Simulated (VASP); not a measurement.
A run of VASP 6.6.1 is set up as follows.

The input INCAR:

```
PREC = Accurate
ENCUT = 500
EDIFF = 1E-6
ISMEAR = -1
SIGMA = 0.05
LREAL = F
LASPH = T
NELM = 120
ALGO = Normal
ISIF = 2
LWAVE = F
LCHARG = T
GGA = RE
LELF = T
LVHAR = T
NBANDS = 16
GGA_COMPAT = F
```

KPOINTS

```
regular mesh
0
Gamma
  7 7 7
```

Contents of POSCAR:

```
TaTe
1.0
    3.4323950434      0.0000000000      0.0000000000
    0.0000000000      3.4323950434      0.0000000000
    0.0000000000      0.0000000000      3.4323950434
Ta Te
1 1
Direct
    0.0000000000      0.0000000000      0.0000000000
    0.5000000000      0.5000000000      0.5000000000
```

Potentials or basis: VASP PAW PBE potentials, release 64 (Ta_pv, Te).

Run with:

```sh
$ cat potpaw_PBE.64/Ta_pv/POTCAR potpaw_PBE.64/Te/POTCAR > POTCAR
$ mpirun -np 1 vasp_std > vasp.out
```

(1) Estimate the band gap on the k mesh.

(2) Estimate the pressure.

Results:

(1) zero (an odd number of electrons rules out a gap without spin polarisation).

(2) -0.1 GPa.

Caveat: the PAW data sets were made with another functional, which shifts forces and pressure a little; spin-orbit coupling is left out, which moves the levels of the heavy elements; an odd number of electrons without spin polarisation forces a metal; a magnetic or distorted state may lie lower.

Timing: the revPBE single point behind this (2 atoms in its input) took 19 s (wall time) on one MPI rank of AMD EPYC (Zen 4). The host was shared with other jobs.
